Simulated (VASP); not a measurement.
# Ir: single point with LDA

Crystal: Ir.

```xyz
1
Lattice="0.0000 1.9079 1.9079 1.9079 0.0000 1.9079 1.9079 1.9079 0.0000" Properties=species:S:1:pos:R:3 pbc="T T T"
Ir    0.0000    0.0000    0.0000
```

* Program: VASP 6.6.1
* Task: single point
* Functional: LDA
* Potentials or basis: VASP PAW LDA potentials, release 64 (Ir)
* Cutoff: 500 eV
* k mesh: 8 × 8 × 8
* Occupations: gaussian, width 0.1 eV
* Spin: no spin polarisation
* Dipole correction: no
* Further INCAR settings: ALGO = Normal; EDIFF = 1e-06; NBANDS = 10

```json
{
  "Pressure": "2.5 GPa",
  "Band gap on the k mesh": "zero (an odd number of electrons rules out a gap without spin polarisation)"
}
```

Levels at points of the mesh, in eV from the Fermi level:
```csv
k point,band 1,band 2,band 3,band 4,band 5,band 6,band 7,band 8
"(0.00, 0.00, 0.00)",-11.36,-4.08,-4.08,-4.08,-1.26,-1.26,14.24,19.91
"(0.50, 0.00, 0.00)",-8.37,-4.17,-4.17,-0.81,0.89,0.89,7.40,13.80
"(0.50, 0.50, 0.00)",-8.17,-7.63,0.88,1.47,1.47,1.68,10.73,11.74
```

It took 5.3 s on 1 thread of Intel(R) Xeon(R) Processor (Emerald Rapids), with other jobs on the host, peak memory 0.12 GiB.

Caveat: spin-orbit coupling is left out, which moves the levels of the heavy elements.
